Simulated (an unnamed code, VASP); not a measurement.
# PtSe2: VASP beside the unnamed code

File INCAR:

```
SYSTEM = PtSe2
ALGO = Normal
DIPOL = 0.5 0.5 0.418
EDIFF = 1E-6
ENCUT = 400
GGA = PE
GGA_COMPAT = .FALSE.
IDIPOL = 3
ISIF = 2
ISMEAR = 0
IVDW = 12
LASPH = .TRUE.
LCHARG = .TRUE.
LDIPOL = .TRUE.
LELF = .TRUE.
LREAL = .FALSE.
LVACPOTAV = .TRUE.
LVHAR = .TRUE.
LWAVE = .FALSE.
NBANDS = 43
NELM = 120
NELMDL = -8
PREC = Accurate
SIGMA = 0.04
```

The input KPOINTS:

```
k-points
0
G
  6 6 1
  0 0 0
```

File POSCAR:

```
PtSe2
1.0
    5.5563567385      3.2079640587      0.0000000000
   -5.5563567385      3.2079640587      0.0000000000
    0.0000000000      0.0000000000     20.8200000000
Se Pt
6 3
Direct
    0.3333330000      0.3333330000      0.3545392050
    0.6695381191      1.0027556519      0.3545412731
    0.0001296645      0.6695557461      0.3545414801
    0.3358184541      1.0007458287      0.4816788074
    0.6650528080      0.6670757685      0.4816774709
    0.0021364604      0.3378385850      0.4816830158
    0.0010039084      0.0018903268      0.4189416733
    0.3343311975      0.6685464732      0.4175269061
    0.6676700294      0.3352165008      0.4181347523
```

Input for the unnamed code:

```yaml
crystal:
  lattice:
    - [5.5563567385, 3.2079640587, 0.0]
    - [-5.5563567385, 3.2079640587, 0.0]
    - [0.0, 0.0, 20.82]
  atoms:
    - { symbol: Se, position: [0.333333, 0.333333, 0.354539205] }
    - { symbol: Se, position: [0.6695381191, 1.0027556519, 0.3545412731] }
    - { symbol: Se, position: [0.0001296645, 0.6695557461, 0.3545414801] }
    - { symbol: Pt, position: [0.0010039084, 0.0018903268, 0.4189416733] }
    - { symbol: Pt, position: [0.3343311975, 0.6685464732, 0.4175269061] }
    - { symbol: Pt, position: [0.6676700294, 0.3352165008, 0.4181347523] }
    - { symbol: Se, position: [0.3358184541, 1.0007458287, 0.4816788074] }
    - { symbol: Se, position: [0.665052808, 0.6670757685, 0.4816774709] }
    - { symbol: Se, position: [0.0021364604, 0.337838585, 0.4816830158] }
basis:
  ecutwfc: 420
kpoints:
  mp_grid: { grid: [6, 6, 1] }
hamiltonian:
  xc: pbe
  dispersion: d3bj
  pseudopotentials: { kind: paw, paw: { folder: soft_1 } }
scf:
  occupations: { method: gaussian, width: 0.04 }
  n_extra_bands: 9
  max_iter: 160
output:
  forces: true
  eigenvalues: true
  write_density: true
  write_potential: true
  elf: true
  volumetric_format: npy
efield:
  axis: 3
  dipole_correction: true
```

Alike in both runs: task single point; functional PBE; dispersion D3(BJ); k mesh 6 × 6 × 1; occupations gaussian, width 0.04 eV; no spin polarisation.

|  | VASP | unnamed code |
| --- | --- | --- |
| version | VASP 6.6.1 | unnamed code |
| potentials or method | VASP PAW PBE potentials, release 64 (Se, Pt), cutoff 400 eV | scalar-relativistic, plane waves, PAW |
| valence electrons in the cell | 66 | 150 |

The unnamed code gave:

```
gap on the k mesh at the Fermi level (eV) : 1.44
least direct gap on the mesh (eV)         : 1.54
rms of the force components (eV/Å)        : 0.029
```

**Question.** What did VASP give for the same quantities?

**Answer.** gap on the k mesh at the Fermi level (eV): 1.44; least direct gap on the mesh (eV): 1.53; rms of the force components (eV/Å): 0.029.

VASP's potentials hold 66 valence electrons a cell and the unnamed code's 150, so a difference there can come from the potentials and not from the codes. The unnamed code's warnings: structure snapped to symmetry.

Neither program's run includes spin-orbit coupling.

How long it took:

- unnamed code: 14 s of wall time on 4 threads of an Intel Xeon Platinum 8488C (Sapphire Rapids), started by `dft run input.yaml --threads 4 --pin off --max-ram 12288MiB --backend cpu --events-out ev --progress --plain --runs-dir out`.

Each time is that of a single run on a shared host, so it is rough. A run may also have computed things that aren't shown. The unnamed code was a development build. These times show the scale of the cost.
